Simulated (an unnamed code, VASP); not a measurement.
**One calculation of Co, two programs**

File INCAR:

```
PREC = Accurate
ENCUT = 520
EDIFF = 1E-6
ISMEAR = -1
SIGMA = 0.05
LREAL = False
LASPH = True
NELM = 150
ALGO = Normal
ISIF = 2
LWAVE = False
LCHARG = False
ISPIN = 2
MAGMOM = 2 2
LORBIT = 11
LMAXMIX = 4
GGA = PS
NBANDS = 20
```

The input KPOINTS:

```
regular mesh
0
Gamma
  19 19 10
```

The input POSCAR:

```
Co
1.0
    2.5105760544      0.0000000000      0.0000000000
   -1.2552880272      2.1742226413      0.0000000000
    0.0000000000      0.0000000000      4.0773176236
Co
2
Direct
    0.3333333333      0.6666666667      0.2500000000
    0.6666666667      0.3333333333      0.7500000000
```

Input for the unnamed code:

```yaml
crystal:
  lattice:
    - [2.5105760544, 0.0, 0.0]
    - [-1.2552880272, 2.1742226413, 0.0]
    - [0.0, 0.0, 4.0773176236]
  atoms:
    - { symbol: Co, position: [0.3333333333, 0.6666666667, 0.25], spin: 2.0 }
    - { symbol: Co, position: [0.6666666667, 0.3333333333, 0.75], spin: 2.0 }
magnetization:
  spin_polarized: true
kpoints:
  mp_grid: { grid: [19, 19, 10] }
  band_path:
    path:
      - [0.0, 0.0, 0.0]
      - [0.5, 0.0, 0.0]
      - [0.3333333333, 0.3333333333, 0.0]
      - [0.0, 0.0, 0.0]
      - [0.0, 0.0, 0.5]
      - [0.5, 0.0, 0.5]
      - [0.3333333333, 0.3333333333, 0.5]
      - [0.0, 0.0, 0.5]
      - [0.5, 0.0, 0.5]
    npoints: 5
scf:
  occupations: { method: fermi_dirac, width: 0.05 }
hamiltonian:
  xc: pbesol
  pseudopotentials: { kind: all_electron, lapw: { basis_error: 0.0005 } }
output:
  forces: true
  stress: true
  eigenvalues: true
```

Change from the starting cell: volume scaled by 0.99.

Alike in both runs: task single point; functional PBEsol; k mesh 19 × 19 × 10; occupations fermi-dirac, width 0.05 eV; collinear spin.

|  | VASP | unnamed code |
| --- | --- | --- |
| version | VASP 6.6.1 | unnamed code |
| potentials or method | VASP PAW PBE potentials, release 64 (Co), cutoff 520 eV | all-electron LAPW, scalar-relativistic |

|  | VASP | unnamed code | unnamed code less VASP |
| --- | --- | --- | --- |
| pressure (GPa) | -15.0 | -14.5 | +0.51 |
| traceless stress, the component that is largest in VASP (GPa) | -1.04 | -0.95 | +0.090 |
| net moment per atom (μB) | 1.63 | 1.64 | +0.010 |
| size of the moment on the site where the two differ most (μB) | 1.65 | 1.69 | +0.041 |

VASP's potentials were made for PBE, not for PBEsol. Site moments also hang on the region over which each program counts them. The unnamed code ran all-electron here, and VASP with PAW potentials.

Run times:

|  | unnamed code | VASP |
| --- | --- | --- |
| wall time | 116 s | not given |
| run on | 1 thread | 1 core |
| processor | Arm Neoverse V2 | Intel Xeon 8481C |
| launch command | `dft run input.yaml --threads 1 --pin off --max-ram 3072MiB --backend cpu --events-out ev --progress --plain --runs-dir out` | `mpirun -np 1 vasp_std > vasp.out` |

Each time is that of a single run on a shared host, so it is rough. A run may also have computed things that aren't shown. The unnamed code was a development build. These times show the scale of the cost.
